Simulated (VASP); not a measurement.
Input of a VASP 6.6.1 run:

The input INCAR:

```
SYSTEM = In12Se12O
PREC = Accurate ; ENCUT = 520
EDIFF = 1E-6 ; ISMEAR = -1
SIGMA = 0.01 ; LREAL = .FALSE.
LASPH = .TRUE. ; NELM = 120
ALGO = Normal ; ISIF = 2
LWAVE = .FALSE. ; LCHARG = .TRUE.
GGA = PS ; LELF = .TRUE.
LVHAR = .TRUE. ; NELECT = 236.0
NBANDS = 135 ; GGA_COMPAT = .FALSE.
```

Contents of KPOINTS:

```
regular mesh
0
G
  1 1 1
  0 0 0
```

Contents of POSCAR:

```
In12Se12O
1.0
   -3.9736966600      6.8826445000      0.0000000000
  -11.9210899700      0.0000000000      0.0000000000
   -1.9868483300      1.1471074200      8.1298164600
In Se O
12 12 1
Direct
    0.5189306085      0.3281232696      0.2946028378
    0.4651753266      0.2964090836     -0.0213680101
    0.4388530774      0.6397755716      0.3402508548
    0.5245945813      0.6020540655     -0.0065251166
    0.3728639803      1.0760354565      0.2780862288
    0.5083335862      0.9986236543     -0.0284963383
    0.9573489115      0.3411090928      0.2982430184
    0.9983281806      0.3061810677     -0.0377383673
    0.8805432774      0.6410110625      0.5699864225
    1.0886177775      0.5357992976      0.0734437245
    0.9204470165      0.9814292484      0.3348556531
    1.0150457496      0.9762831967     -0.0132882459
    0.2182416206      0.0962168075      0.7988288582
    0.0552630582      0.0921432190      0.4754820750
    0.1890171334      0.4303956201      0.7675761231
    0.1225474533      0.4087321888      0.4755120880
    0.1796557452      0.7439546581      0.9016421264
    0.0896896199      0.7635292237      0.5427636678
    0.7322120335      0.1019357073      0.7910783757
    0.5572062312      0.0905141760      0.4851451468
    0.6894364133      0.4186056811      0.8024839223
    0.6140580337      0.4123454122      0.5149481567
    0.7294451224      0.7391523864      0.9756327266
    0.6623275384      0.7542468542      0.3197529751
    0.6752413307      0.7088464269      0.7855253598
```

Potentials or basis: VASP PAW PBE potentials, release 64 (In_d, Se, O).

Command:

```bash
$ cat potpaw_PBE.64/In_d/POTCAR potpaw_PBE.64/Se/POTCAR potpaw_PBE.64/O/POTCAR > POTCAR
$ mpirun -np 1 vasp_gam > vasp.out
```

Question: What does it give for the largest force?

Answer: 0.084 eV/Å.

Forces in eV/Å, atoms in the order of the input:
```
In   0.002  0.012 -0.021
In  -0.007 -0.009  0.026
In   0.000 -0.009 -0.003
In   0.007 -0.011  0.018
In   0.011  0.017 -0.013
In  -0.008 -0.007  0.011
In   0.005  0.001 -0.008
In   0.005 -0.001  0.017
In   0.012  0.001 -0.030
In   0.009  0.011  0.004
In   0.015 -0.002 -0.028
In   0.003  0.010  0.026
Se  -0.010  0.001 -0.021
Se   0.004  0.011  0.024
Se  -0.010 -0.002 -0.011
Se   0.008 -0.008  0.002
Se  -0.004 -0.007 -0.009
Se  -0.015 -0.001  0.014
Se   0.004  0.001 -0.029
Se   0.000 -0.003  0.022
Se   0.001  0.004 -0.015
Se  -0.002 -0.006  0.009
Se  -0.049  0.032  0.060
Se  -0.010 -0.009 -0.005
O    0.028 -0.026 -0.036
```

Caveat: the k points lie up to 0.83 Å⁻¹ apart, too coarse for converged energies, forces and pressures; the cell carries a net charge on a neutralising background, which shifts energy and pressure; the PAW data sets were made with another functional, which shifts forces and pressure a little.

Run time: the PBEsol single point behind this (25 atoms in its input) took 4.6 min (wall time) on one MPI rank of Intel Xeon 8481C. The host was shared with other jobs.
